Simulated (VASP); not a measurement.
A run of VASP 6.6.1 is set up as follows.

INCAR

```
PREC     = Accurate       # precision mode
ENCUT    = 520            # plane-wave cutoff, eV
EDIFF    = 1E-6           # SCF threshold, eV
ISMEAR   = 0              # smearing method
SIGMA    = 0.04           # smearing width, eV
LREAL    = False          # projectors in reciprocal space
LASPH    = True           # aspherical terms in the spheres
NELM     = 120            # most SCF steps
ALGO     = Normal         # electronic algorithm
ISIF     = 2              # what is computed and relaxed
LWAVE    = False          # write WAVECAR
LCHARG   = False          # write CHGCAR
LDIPOL   = True         
IDIPOL   = 3            
DIPOL    = 0.5 0.5 0.616
GGA      = PS             # functional
IVDW     = 12             # dispersion correction
NBANDS   = 28             # bands
GGA_COMPAT= False        
NELMDL   = -8
```

Contents of KPOINTS:

```
Automatic mesh
0
Gamma
  12 12 1
```

Contents of POSCAR:

```
Zr2CO2
1.0
    3.2202045904      0.0000000000      0.0000000000
   -1.6101022952      2.7887789807      0.0000000000
    0.0000000000      0.0000000000     26.0000000000
O Zr C
2 2 1
Direct
    0.3333333333      0.6666666667      0.5269765151
    0.0000000000      0.0000000000      0.7061090979
    0.0000000000      0.0000000000      0.5628531358
    0.3333333333      0.6666666667      0.6698728137
    0.6666666667      0.3333333333      0.6163520422
```

Potentials or basis: VASP PAW PBE potentials, release 64 (O, Zr_sv, C).

Command:

```sh
$ cat potpaw_PBE.64/O/POTCAR potpaw_PBE.64/Zr_sv/POTCAR potpaw_PBE.64/C/POTCAR > POTCAR
$ mpirun -np 1 vasp_std > vasp.out
```

Problem. What does it give for the dispersion energy per atom?

Solution. -0.190 eV.

Problem. Predict the largest force.

Solution. 0.177 eV/Å.

Problem. What does it give for the band gap on the k mesh?

Solution. 0.80 eV (least direct gap 1.76 eV).

Forces in eV/Å, atoms in the order of the input:
```
O    0.000  0.000 -0.177
O    0.000  0.000  0.039
Zr   0.000  0.000  0.093
Zr   0.000  0.000  0.027
C    0.000  0.000  0.018
```

Caveat: semilocal functionals underestimate gaps, and a narrow one can read as zero; the PAW data sets were made with another functional, which shifts forces and pressure a little.

Time and hardware: the PBEsol+D3(BJ) single point behind this (5 atoms in its input) needed 3.6 min of wall time on one MPI rank of Intel Xeon 8481C. The host was shared, so the time is rough.
